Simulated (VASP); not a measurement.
Write the native input for VASP 6.6.1 that does the following.

```
Task                   : single point
Functional             : PBE
Dispersion             : D3(BJ)
Potentials or basis    : VASP PAW PBE potentials, release 64 (Pt)
Cutoff                 : 400 eV
k mesh                 : 15 × 15 × 1
Occupations            : methfessel-paxton, width 0.1 eV
Spin                   : no spin polarisation
Dipole correction      : yes
Further INCAR settings : ALGO = Normal; EDIFF = 1e-06; NBANDS = 22; NELMDL = -8
```

The structure of Pt lies in POSCAR:

```
Pt
1.0
    2.8939869419      0.0000000000      0.0000000000
   -1.4469934709      2.5062662099      0.0000000000
    0.0000000000      0.0000000000     28.4360328557
Pt
3
Direct
    0.0000000000      0.0000000000      0.2461665464
    0.6666666667      0.3333333333      0.3225007475
    0.3333333333      0.6666666667      0.3989823694
```

These files were run (other wordings do the same):

INCAR

```
  PREC = Accurate
  ENCUT = 400
  EDIFF = 1E-6
  ISMEAR = 1
  SIGMA = 0.1
  LREAL = False
  LASPH = True
  NELM = 120
  ALGO = Normal
  ISIF = 2
  LWAVE = False
  LCHARG = False
  LDIPOL = True
  IDIPOL = 3
  DIPOL = 0.5 0.5 0.323
  GGA = PE
  IVDW = 12
  NBANDS = 22
  GGA_COMPAT = False
  NELMDL = -8
```

KPOINTS

```
regular mesh
0
Gamma
  15 15 1
```

Potentials or basis: VASP PAW PBE potentials, release 64 (Pt).

Run with:

```sh
$ cat potpaw_PBE.64/Pt/POTCAR > POTCAR
$ mpirun -np 1 vasp_std > vasp.out
```

Results of the run:

```json
{
 "Largest force": "0.045 eV/Å",
 "Band gap on the k mesh": "zero (bands 15 and 16 overlap by 1.11 eV)",
 "Dispersion energy per atom": "-0.482 eV"
}
```

Caveat: spin-orbit coupling is left out, which moves the levels of the heavy elements.

It took 120 s on 1 thread of Intel(R) Xeon(R) Processor (Emerald Rapids), with other jobs on the host, peak memory 0.28 GiB.
